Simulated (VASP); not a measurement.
Hf2Os5: single point with PBE

Hf2Os5:

```xyz
7
Lattice="7.9471 0.0000 0.0000 0.0000 3.9736 0.0000 0.0000 0.0000 3.9736" Properties=species:S:1:pos:R:3 pbc="T T T"
Hf    0.0000    0.0000    0.0000
Hf    3.9736    0.0000    0.0000
Os    2.0001    1.9868   -0.2368
Os    1.9868    0.0000    1.9868
Os    5.9603    1.9868    0.0000
Os    5.9603    0.0000    1.9868
Os    3.9736    1.9868    1.9868
```

* Program: VASP 6.6.1
* Task: single point
* Functional: PBE
* Potentials or basis: VASP PAW PBE potentials, release 64 (Hf_pv, Os)
* Cutoff: 520 eV
* k mesh: 2 × 3 × 3
* Occupations: fermi-dirac, width 0.05 eV
* Spin: no spin polarisation
* Dipole correction: no
* Further INCAR settings: ALGO = Normal; EDIFF = 1e-06; NBANDS = 39

* Pressure: -5.9 GPa
* Largest force: 0.788 eV/Å
* Band gap on the k mesh: zero (bands 30 and 31 overlap by 1.18 eV)

Forces in eV/Å, atoms in the order of the input:
```
Hf  -0.303  0.000  0.321
Hf   0.225  0.000  0.502
Os  -0.029  0.000  0.004
Os   0.166  0.000  0.047
Os  -0.559  0.000 -0.442
Os  -0.203  0.000 -0.076
Os   0.703  0.000 -0.357
```

Stress tensor (GPa, compression positive):
```
-6.34  0.00 -1.80
 0.00 -4.92  0.00
-1.80  0.00 -6.48
```

Levels at points of the mesh, in eV from the Fermi level:
```tsv
k point	band 28	band 29	band 30	band 31	band 32	band 33
(0.00, 0.00, 0.00)	0.29	0.35	0.46	1.34	1.51	2.33
(0.50, 0.00, 0.00)	0.67	0.74	1.09	1.31	1.36	1.76
```

Wall time 50 s on 1 thread of Intel Xeon 8481C, on a shared host, peak memory 0.23 GiB.

Caveat: the k points lie up to 0.53 Å⁻¹ apart, too coarse for converged energies and pressures of a metal; spin-orbit coupling is left out, which moves the levels of the heavy elements.
